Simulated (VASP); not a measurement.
Here is a VASP 6.6.1 calculation.

The input INCAR:

```
SYSTEM = Tb4S
PREC = Accurate
ENCUT = 500
EDIFF = 1E-6
ISMEAR = 0
SIGMA = 0.1
LREAL = .FALSE.
LASPH = .TRUE.
NELM = 200
ALGO = Normal
ISIF = 2
LWAVE = .FALSE.
LCHARG = .TRUE.
GGA = PE
LELF = .TRUE.
LVHAR = .TRUE.
NBANDS = 29
GGA_COMPAT = .FALSE.
LMAXMIX = 6
```

File KPOINTS:

```
Automatic mesh
0
G
  4 4 4
  0 0 0
```

The input POSCAR:

```
Tb4S
1.0
   -3.3063986810      3.3063986810      3.3063986810
    3.3063986810     -3.3063986810      3.3063986810
    3.3063986810      3.3063986810     -3.3063986810
Tb S
4 1
Direct
    0.0000000000      0.0000000000      0.5000000000
    0.5000000000      0.0000000000      0.0000000000
    0.0000000000      0.5000000000      0.0000000000
    0.5000000000      0.5000000000      0.5000000000
    0.0000000000      0.0000000000      0.0000000000
```

Potentials or basis: VASP PAW PBE potentials, release 64 (Tb_3, S), 4f in core.

Launch:

```console
$ cat potpaw_PBE.64/Tb_3/POTCAR potpaw_PBE.64/S/POTCAR > POTCAR
$ mpirun -np 1 vasp_std > vasp.out
```

Task: What does it give for the band gap on the k mesh?

Result: Zero (bands 21 and 22 overlap by 0.91 eV).

Task: Predict the pressure.

Result: -0.1 GPa.

Caveat: spin-orbit coupling is left out, which moves the levels of the heavy elements; the 4f electrons are frozen in the core, so they carry no moment and show no levels; the run has no spin polarisation. With open d or f shells a metallic result of PBE can be an artefact of self-interaction; +U or a hybrid may open a gap.

Cost: the PBE single point behind this (5 atoms in its input) took 18 s of wall time on one MPI rank of Intel Xeon 6975P-C (Granite Rapids). The host was shared, so the time is rough.
